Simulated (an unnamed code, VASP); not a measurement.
**One calculation of Bi2Cl3, two programs**

```
Bi Cl
1.0
     4.77590    0.00000    0.00000
    -2.38795    4.13605    0.00000
     0.00000    0.00000    7.70178
Bi Cl
2 3
Cartesian
  0.0000 2.7574 1.2057
  2.3879 1.3787 6.4961
  0.0000 0.0000 0.0000
  0.0000 2.7574 5.2194
  2.3879 1.3787 2.4824
```

Alike in both runs: functional PBE; k mesh 12 × 12 × 6; occupations gaussian, width 0.1 eV; no spin polarisation.

The unnamed code relaxed the structure, and its values are those at the end. VASP's run is a single point on that final structure, the one shown.

|  | VASP | unnamed code |
| --- | --- | --- |
| version | VASP 6.6.1 | unnamed code |
| potentials or method | VASP PAW PBE potentials, release 64 (Bi_d, Cl) | scalar-relativistic, plane waves, PAW |
| plane-wave cutoff (eV) | 520 | 420 |
| valence electrons in the cell | 51 | 51 |

VASP gave:

```
gap on the k mesh at the Fermi level (eV) : none
pressure (GPa)                            : -0.1
```

**Question.** Estimate the unnamed code's values.

**Answer.** gap on the k mesh at the Fermi level (eV): none; pressure (GPa): 0.0.

A gap of «none» marks a metal or a gap that the smearing closes.

Neither program's run includes spin-orbit coupling.

Cost of the runs:

|  | unnamed code | VASP |
| --- | --- | --- |
| wall time | 120 s | not given |
| run on | 1 thread | 1 core |
| processor | AMD EPYC 7R43 (Zen 3) | Intel Xeon Platinum 8259CL (Skylake/Cascade Lake) |
| launch command | `dft run input.yaml --threads 1 --pin off --max-ram 2560MiB --backend cpu --events-out ev --progress --plain --runs-dir out` | `mpirun -np 1 vasp_std > vasp.out` |

Each time is that of a single run on a host shared with other jobs, which can slow it. The unnamed code's time covers its whole relaxation, of 4 steps. The unnamed code was a development build. These times show the scale of the cost.
